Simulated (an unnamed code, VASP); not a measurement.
## GaSb: VASP beside the unnamed code

```
CELL_PARAMETERS angstrom
0.00000 3.10692 3.26227
3.10692 0.00000 3.26227
3.10692 3.10692 0.00000
ATOMIC_POSITIONS crystal
Ga 0.00000 0.00000 0.00000
Sb 0.75000 0.75000 0.75000
```

Change from the starting cell: strain +0.000 along x and y, +0.050 along z, atoms carried along.

Alike in both runs: task single point; functional PBE; k mesh 16 × 16 × 16; occupations gaussian, width 0.15 eV; no spin polarisation.

|  | VASP | unnamed code |
| --- | --- | --- |
| version | VASP 6.6.1 | unnamed code |
| potentials or method | VASP PAW PBE potentials, release 64 (Ga_d, Sb) | scalar-relativistic, plane waves, PAW |
| plane-wave cutoff (eV) | 520 | 420 |
| valence electrons in the cell | 18 | 28 |

The unnamed code gave:

```
gap on the k mesh at the Fermi level (eV)                     : none
pressure (GPa)                                                : -1.9
traceless stress, the component that is largest in VASP (GPa) : -1.41
```

Q: What did VASP give for the same quantities?

A: gap on the k mesh at the Fermi level (eV): none; pressure (GPa): -1.9; traceless stress, the component that is largest in VASP (GPa): -1.40.

A gap of «none» marks a metal or a gap that the smearing closes. The functional is the same, so the differences come from potentials, cutoffs and numerics. VASP's potentials hold 18 valence electrons a cell and the unnamed code's 28, so a difference there can come from the potentials and not from the codes.

Neither program's run includes spin-orbit coupling.

Run times:

- unnamed code: 43 s of wall time on 2 threads of an Intel Xeon at 2.5 GHz (Skylake/Cascade Lake), started by `dft run input.yaml --threads 2 --pin off --max-ram 5120MiB --backend cpu --events-out ev --progress --plain --runs-dir out`.

Each time is that of a single run on a shared host, so it is rough. A time includes anything else that the run computed. The unnamed code was a development build.
